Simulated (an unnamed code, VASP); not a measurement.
**One calculation of Cd2HgS3, two programs**

The input INCAR:

```
ALGO = Normal
EDIFF = 1E-7
EDIFFG = -0.04
ENCUT = 500
GGA = PE
GGA_COMPAT = F
IBRION = 2
ISIF = 3
ISMEAR = 0
LASPH = T
LCHARG = F
LREAL = F
LWAVE = F
NELM = 120
NELMIN = 4
NSW = 90
PREC = Accurate
SIGMA = 0.1
```

Contents of KPOINTS:

```
k-points
0
Gamma
  6 6 2
```

Contents of POSCAR:

```
Cd2HgS3
1.0
    3.6775009200     -2.1232061400      0.0000000000
    3.6775009200      2.1232061400      0.0000000000
    0.0000000000      0.0000000000      9.3402224200
Cd Hg S
2 1 3
Direct
    0.0000000000      0.2415500000      0.6666666700
    0.7584500000      0.0000000000      0.3333333300
    0.2415500000      0.7584500000      0.0000000000
    0.0000000000      0.5434880300      0.1666666700
    0.5434880300      0.4565119700      0.5000000000
    0.4565119700      0.0000000000      0.8333333300
```

Input for the unnamed code:

```yaml
crystal:
  lattice:
    - [3.67750092, -2.12320614, 0.0]
    - [3.67750092, 2.12320614, 0.0]
    - [0.0, 0.0, 9.34022242]
  atoms:
    - { symbol: Cd, position: [0.0, 0.24155, 0.66666667] }
    - { symbol: Cd, position: [0.75845, 0.0, 0.33333333] }
    - { symbol: Hg, position: [0.24155, 0.75845, 0.0] }
    - { symbol: S, position: [0.0, 0.54348803, 0.16666667] }
    - { symbol: S, position: [0.54348803, 0.45651197, 0.5] }
    - { symbol: S, position: [0.45651197, 0.0, 0.83333333] }
basis:
  ecutwfc: 420
kpoints:
  mp_grid: { grid: [6, 6, 2] }
hamiltonian:
  xc: pbe
scf:
  occupations: { method: gaussian, width: 0.1 }
  lower_state_search: "off"
output:
  forces: true
  stress: true
  eigenvalues: true
relax:
  adjacent_minimum: "off"
  f_tol: 0.04
  max_steps: 70
  cell: { stress_tol: 0.4 }
```

Alike in both runs: task relaxation of cell and atoms; functional PBE; k mesh 6 × 6 × 2; occupations gaussian, width 0.1 eV; no spin polarisation.

|  | VASP | unnamed code |
| --- | --- | --- |
| version | VASP 6.6.1 | unnamed code |
| potentials or method | VASP PAW PBE potentials, release 64 (Cd, Hg, S) | scalar-relativistic, plane waves, PAW |
| plane-wave cutoff (eV) | 500 | 420 |
| valence electrons in the cell | 54 | 78 |

The unnamed code gave:

| Item | Value |
| --- | --- |
| gap on the k mesh at the Fermi level, each at its own relaxed structure (eV) | 1.06 |
| relaxed volume (Å³/atom) | 24.12 |
| relaxed length of the cell vector where the two differ most in proportion (Å) | 9.783 |

Task: Which values does VASP return?

Result: gap on the k mesh at the Fermi level, each at its own relaxed structure (eV): 1.06; relaxed volume (Å³/atom): 24.06; relaxed length of the cell vector where the two differ most in proportion (Å): 9.735.

VASP's potentials hold 54 valence electrons a cell and the unnamed code's 78, so a difference there can come from the potentials and not from the codes.

Neither program's run includes spin-orbit coupling.

Time and hardware:

|  | unnamed code | VASP |
| --- | --- | --- |
| wall time | 290 s | not given |
| run on | 1 thread | 1 core |
| processor | Intel Xeon at 2.5 GHz (Skylake/Cascade Lake) | Intel Xeon 8259CL |
| launch command | `dft run input.yaml --threads 1 --pin off --max-ram 2560MiB --backend cpu --events-out ev --progress --plain --runs-dir out` | `mpirun -np 1 vasp_std > vasp.out` |

Each run was timed once on a shared host, so it is rough. The unnamed code's time covers its whole relaxation, of 9 steps. The unnamed code was a development build. These times show the scale of the cost.
